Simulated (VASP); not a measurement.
# HgO2 in VASP: single point with PBE

Aim: the single point of HgO2 with PBE.

All numbers are computed with VASP 6.6.1; they aren't measurements. Logs are shortened: lines on timing, memory, paths and dates and some standing lists are left out, and cuts for length are marked.

### Step 1. The cell of the first run

The cell holds a slab with vacuum, 15 atoms: a = 3.535 Å, b = 3.492 Å, c = 23.837 Å, α = 90.00°, β = 90.00°, γ = 100.78°.

### Step 2. Single point, PBE

INCAR

```
  PREC = Accurate
  ENCUT = 520
  EDIFF = 1E-6
  ISMEAR = -1
  SIGMA = 0.1
  LREAL = False
  LASPH = True
  NELM = 120
  ALGO = Normal
  ISIF = 2
  LWAVE = False
  LCHARG = False
  GGA = PE
  NBANDS = 73
  GGA_COMPAT = False
  NELMDL = -8
```

KPOINTS

```
Automatic mesh
0
Gamma
  5 5 1
```

POSCAR

```
HgO2
1.0
   -3.5346880000      0.0000000000      0.0000000000
    0.6532900000      3.4299700000      0.0000000000
    0.0000000000      0.0000000000    -23.8371790000
Hg O
5 10
Direct
    0.8956590000      0.8640510000      0.9274910000
    0.6885190000      0.6562250000      0.7921120000
    0.3919470000      0.4147280000      0.6504880000
    0.1562990000      0.1541080000      0.5169140000
    0.9178140000      0.8829490000      0.3783670000
    0.4999040000      0.4661010000      0.9704240000
    0.2603160000      0.3007810000      0.8321860000
    0.0043580000      0.9949770000      0.6924630000
    0.7411930000      0.7810460000      0.5528760000
    0.5366950000      0.4660030000      0.4124030000
    0.2920570000      0.2684370000      0.8940840000
    0.0729270000      0.0020970000      0.7565640000
    0.7746300000      0.8235160000      0.6162700000
    0.5487570000      0.5906140000      0.4794530000
    0.3233540000      0.3270280000      0.3346060000
```

Potentials or basis: VASP PAW PBE potentials, release 64 (Hg, O).

On the command line:

```
$ cat potpaw_PBE.64/Hg/POTCAR potpaw_PBE.64/O/POTCAR > POTCAR
$ mpirun -np 1 vasp_std > vasp.out
```

OUTCAR:

```text
PREC = Accurate
   ENCUT = 520
   EDIFF = 1E-6
   ISMEAR = -1
   LREAL = False
   LASPH = True
   NELM = 120
   ISIF = 2
   GGA = PE
   NELMDL = -8

 ion  position               nearest neighbor table
   1  0.896  0.864  0.927-  11 1.96   6 2.05  11 2.80  11 2.83  11 2.88   6 2.89   7 2.90   6 2.92
                             2 3.36
   2  0.689  0.656  0.792-  12 1.85   7 2.01   7 2.73   8 2.79  12 2.81   7 2.89   1 3.36   3 3.59

   3  0.392  0.415  0.650-  13 1.95   8 2.07  13 2.79   9 2.83  13 2.83   8 2.83   8 2.85   4 3.37
                             2 3.59
   4  0.156  0.154  0.517-   9 1.97  14 2.06  14 2.76  14 2.77   9 2.78   9 2.85  13 2.86   3 3.37
                             5 3.50
   5  0.918  0.883  0.378-  10 1.96  15 2.17  10 2.76  15 2.78  10 2.81  15 2.82  14 2.84   4 3.50

   6  0.500  0.466  0.970-   1 2.05   1 2.89   1 2.92
   7  0.260  0.301  0.832-  11 1.49   2 2.01   2 2.73   2 2.89   1 2.90
   8  0.004  0.995  0.692-  12 1.55   3 2.07   2 2.79   3 2.83   3 2.85
   9  0.741  0.781  0.553-  13 1.52  14 1.95   4 1.97   4 2.78   3 2.83   4 2.85
  10  0.537  0.466  0.412-  14 1.65   5 1.96   5 2.76   5 2.81
  11  0.292  0.268  0.894-   7 1.49   1 1.96   1 2.80   1 2.83   1 2.88
  12  0.073  0.002  0.757-   8 1.55   2 1.85   2 2.81
  13  0.775  0.824  0.616-   9 1.52   3 1.95   3 2.79   3 2.83   4 2.86
  14  0.549  0.591  0.479-  10 1.65   9 1.95   4 2.06   4 2.76   4 2.77   5 2.84
  15  0.323  0.327  0.335-   5 2.17   5 2.78   5 2.82

  Warning from LATTYP: Monoclinic adjustment (A1->A3, A2->A1, A3->A2)!
  LATTYP: Found a simple monoclinic cell.
 ALAT       =     3.4916302818
 B/A-ratio  =     6.8269481806
 C/A-ratio  =     1.0123316946
 COS(beta)  =    -0.1871017110

  Lattice vectors:

 A1 = (   0.6532900000,   3.4299700000,   0.0000000000)
 A2 = (   0.0000000000,   0.0000000000, -23.8371790000)
 A3 = (  -3.5346880000,   0.0000000000,   0.0000000000)

Analysis of symmetry for initial positions (statically):
=====================================================================
 Subroutine PRICEL returns:
 Original cell was already a primitive cell.

 Routine SETGRP: Setting up the symmetry group for a
 simple monoclinic supercell.

 Subroutine GETGRP returns: Found  1 space group operations
 (whereof  1 operations were pure point group operations)
 out of a pool of  4 trial point group operations.

The static configuration has the point symmetry C_1 .

Analysis of symmetry for dynamics (positions and initial velocities):
=====================================================================
 Subroutine PRICEL returns:
 Original cell was already a primitive cell.

 Routine SETGRP: Setting up the symmetry group for a
 simple monoclinic supercell.

 Subroutine GETGRP returns: Found  1 space group operations
 (whereof  1 operations were pure point group operations)
 out of a pool of  4 trial point group operations.

The dynamic configuration has the point symmetry C_1 .

 Subroutine INISYM returns: Found  1 space group operations
 (whereof  1 operations are pure point group operations),
 and found     1 'primitive' translations

----------------------------------------------------------------------------------------

                                     Primitive cell

  volume of cell :     288.9989

  direct lattice vectors                    reciprocal lattice vectors
    -3.534688000  0.000000000  0.000000000    -0.282910401  0.053884593  0.000000000
     0.653290000  3.429970000  0.000000000     0.000000000  0.291547739  0.000000000
     0.000000000  0.000000000-23.837179000     0.000000000  0.000000000 -0.041951273

  length of vectors
     3.534688000  3.491630282 23.837179000     0.287996258  0.291547739  0.041951273

  position of ions in fractional coordinates (direct lattice)
     0.895659000  0.864051000  0.927491000
     0.688519000  0.656225000  0.792112000
     0.391947000  0.414728000  0.650488000
     0.156299000  0.154108000  0.516914000
     0.917814000  0.882949000  0.378367000
     0.499904000  0.466101000  0.970424000
     0.260316000  0.300781000  0.832186000
     0.004358000  0.994977000  0.692463000
     0.741193000  0.781046000  0.552876000
     0.536695000  0.466003000  0.412403000
     0.292057000  0.268437000  0.894084000
     0.072927000  0.002097000  0.756564000
     0.774630000  0.823516000  0.616270000
     0.548757000  0.590614000  0.479453000
[... 42 lines left out ...]
 ===========================================

 Found     13 irreducible k-points:

 Following reciprocal coordinates:
            Coordinates               Weight
  0.000000  0.000000  0.000000      1.000000
  0.200000  0.000000  0.000000      2.000000
  0.400000  0.000000  0.000000      2.000000
  0.000000  0.200000  0.000000      2.000000
  0.200000  0.200000  0.000000      2.000000
  0.400000  0.200000  0.000000      2.000000
 -0.400000  0.200000  0.000000      2.000000
 -0.200000  0.200000  0.000000      2.000000
  0.000000  0.400000  0.000000      2.000000
  0.200000  0.400000  0.000000      2.000000
  0.400000  0.400000  0.000000      2.000000
 -0.400000  0.400000  0.000000      2.000000
 -0.200000  0.400000  0.000000      2.000000
   k-points           NKPTS =     13   k-points in BZ     NKDIM =     13   number of bands    NBANDS=     73
   number of dos      NEDOS =    301   number of ions     NIONS =     15
   total plane-waves  NPLWV = 141120
   dimension x,y,z NGX =    28 NGY =   28 NGZ =  180
   dimension x,y,z NGXF=    56 NGYF=   56 NGZF=  360
   ions per type =               5  10
   NGX,Y,Z   is equivalent  to a cutoff of  13.17, 13.33, 12.55 a.u.
   NGXF,Y,Z  is equivalent  to a cutoff of  26.34, 26.66, 25.11 a.u.
 SYSTEM =  unknown system
   PREC   = accura    normal or accurate (medium, high low for compatibility)
   ISTART =      0    job   : 0-new  1-cont  2-samecut
   ICHARG =      2    charge: 1-file 2-atom 10-const
   ISPIN  =      1    spin polarized calculation?
   LNONCOLLINEAR =      F non collinear calculations
   LSORBIT =      F    spin-orbit coupling
   LASPH  =      T    aspherical Exc in radial PAW
   ENCUT  =  520.0 eV  38.22 Ry    6.18 a.u.   6.57  6.49 44.32*2*pi/ulx,y,z
   NELM   =    120;   NELMIN=  2; NELMDL= -8     # of ELM steps
   EDIFF  = 0.1E-05   stopping-criterion for ELM
   LREAL  =      F    real-space projection
   EDIFFG = 0.1E-04   stopping-criterion for IOM
   NSW    =      0    number of steps for IOM
   IBRION =     -1    ionic relax: 0-MD 1-quasi-New 2-CG
   NFREE  =      0    steps in history (QN), initial steepest desc. (CG)
   ISIF   =      2    stress and relaxation
   ISYM   =      2    0-nonsym 1-usesym 2-fastsym
   POTIM  = 0.5000    time-step for ionic-motion
   TEBEG  =    0.0;   TEEND  =   0.0 temperature during run
   PSTRESS=    0.0 pullay stress
   NELECT =     120.0000    total number of electrons
   NUPDOWN=      -1.0000    fix difference up-down
   EMIN   =  10.00;   EMAX   =-10.00  energy-range for DOS
   EFERMI =   0.00;   METHOD = LEGACY
   ISMEAR =    -1;   SIGMA  =   0.10  broadening in eV -4-tet -1-fermi 0-gaus
   EFERMI_NEDOS =   21; number of points for ismear=-14 and -15
   IALGO  =     38    algorithm
   IMIX   =      4    mixing-type and parameters
     AMIX     =   0.40;   BMIX     =  1.00
     AMIX_MAG =   1.60;   BMIX_MAG =  1.00
  volume/ion in A,a.u.               =      19.27       130.02
  Fermi-wavevector in a.u.,A,eV,Ry     =   1.221340  2.307997 20.295413  1.491671
  Thomas-Fermi vector in A             =   2.356525
   LORBIT       =      0    0 simple, 1 ext, 2 COOP (PROOUT), +10 PAW based schemes
   GGA     = PE    functional components
   LHFCALC =     F    Hartree Fock is set to
   AEXX    =    0.0000 exact exchange contribution
   IVDW    =     0    specifies the selected vdW correction
   LEPSILON=     F    determine dielectric tensor
   LRPA    =     F    only Hartree local field effects (RPA)
 non-spin polarized calculation
  energy-cutoff  :      520.00
  volume of cell :      289.00
 maximum number of plane-waves:      7859
 NGX is ok and might be reduce to    28
   NGX = 13   NGY = 13   NGZ = 89

 number of electron     120.0000000 magnetization

 Free energy of the ion-electron system (eV)
  ---------------------------------------------------
  ext. energy  EPLUGINS =         0.00000000
  ---------------------------------------------------
  free energy    TOTEN  =       -43.17372647 eV

  energy without entropy =      -42.82708092  energy(sigma->0) =      -43.00040369

 E-fermi :  -0.8085     XC(G=0):  -8.0020

 val. band max:       -0.8305183817   @ k =  -0.2000   0.2000   0.0000
 cond. band min:      -0.8023915627   @ k =   0.2000   0.4000   0.0000
 fundamental gap:      0.0281268190
 Fermi energy:        -0.8085225665

 k-point     1 :       0.0000    0.0000    0.0000
  band No.  band energies     occupation
      1     -22.9733      2.00000
      2     -22.7858      2.00000
      3     -22.2365      2.00000
      4     -21.0734      2.00000
      5     -18.6912      2.00000
      6     -18.1650      2.00000
[... 964 lines left out ...]
     71       4.6383      0.00000
     72       4.8338      0.00000
 [bands above 72 left out]

------------------------ aborting loop because EDIFF is reached ----------------------------------------

  FORCE on cell =-STRESS in cart. coord.  units (eV):
  Direction    XX          YY          ZZ          XY          YZ          ZX
  --------------------------------------------------------------------------------------
  -------------------------------------------------------------------------------------
  Total       15.4389477     17.8913005     21.2505526    -10.8383382      0.5921361     -0.3846246
  in kB       85.5917714     99.1873366    117.8106481    -60.0865149      3.2827353     -2.1323152
  external PRESSURE =     100.8632520 kB  Pullay stress =       0.0000000 kB

 VOLUME and BASIS-vectors are now :
 -----------------------------------------------------------------------------
  energy-cutoff  :      520.00
  volume of cell :      289.00
      direct lattice vectors                 reciprocal lattice vectors
    -3.534688000  0.000000000  0.000000000    -0.282910401  0.053884593  0.000000000
     0.653290000  3.429970000  0.000000000     0.000000000  0.291547739  0.000000000
     0.000000000  0.000000000-23.837179000     0.000000000  0.000000000 -0.041951273

 POSITION                                       TOTAL-FORCE (eV/Angst)
 -----------------------------------------------------------------------------------
     -2.60140      2.96367    -22.10877         1.494180     -1.578806     -2.394844
     -2.00499      2.25083    -18.88172         2.610050     -2.701762     -2.226991
     -1.11447      1.42250    -15.50580         0.985962     -1.349811     -1.296401
     -0.45179      0.52859    -12.32177        -1.027053      1.408147      1.047907
     -2.66736      3.02849     -9.01920        -1.834953      2.371989      2.812186
     -1.46251      1.59871    -23.13217        -0.585542      0.848069     -0.000182
     -0.72364      1.03167    -19.83697         0.771255     -0.207375     -0.241996
      0.63460      3.41274    -16.50636        -0.232091      0.099547     -1.236618
     -2.10964      2.67896    -13.17900         0.484159     -0.567308     -1.662236
     -1.59261      1.59838     -9.83052         0.510614     -1.271360     -1.315604
     -0.85696      0.92073    -21.31244        -1.507414      0.930961      0.986288
     -0.25640      0.00719    -18.03435        -3.032082      3.081844      3.472488
     -2.20008      2.82464    -14.69014        -0.649218      1.010557      1.469786
     -1.55384      2.02579    -11.42881         0.854069     -0.977290      1.556671
     -0.92931      1.12170     -7.97606         1.158064     -1.097403     -0.970455
 -----------------------------------------------------------------------------------
    total drift:                               -0.000351      0.000312      0.000258

  FREE ENERGIE OF THE ION-ELECTRON SYSTEM (eV)
  ---------------------------------------------------
  free  energy   TOTEN  =       -43.1737264705 eV

  energy  without entropy=      -42.8270809188  energy(sigma->0) =      -43.00040369
```

It took 14 min on 1 thread of Oxide Virtual Turin-like, shared host; peak memory 0.45 GiB.

What came out:

- Free energy: -43.1737 eV
- Largest force: 5.545 eV/Å
- Band gap on the k mesh: zero (bands 60 and 61 overlap by 0.16 eV)

Forces in eV/Å, atoms in the order of the input:
```
Hg   1.494 -1.579 -2.395
Hg   2.610 -2.702 -2.227
Hg   0.986 -1.350 -1.296
Hg  -1.027  1.408  1.048
Hg  -1.835  2.372  2.812
O   -0.586  0.848  0.000
O    0.771 -0.207 -0.242
O   -0.232  0.100 -1.237
O    0.484 -0.567 -1.662
O    0.511 -1.271 -1.316
O   -1.507  0.931  0.986
O   -3.032  3.082  3.472
O   -0.649  1.011  1.470
O    0.854 -0.977  1.557
O    1.158 -1.097 -0.970
```

Caveat: the k points lie up to 0.37 Å⁻¹ apart; there is no dipole correction, which matters where the two faces differ; spin-orbit coupling is left out, which moves the levels of the heavy elements.

The gap in the log of VASP goes by the Fermi energy; the results here count the filled bands.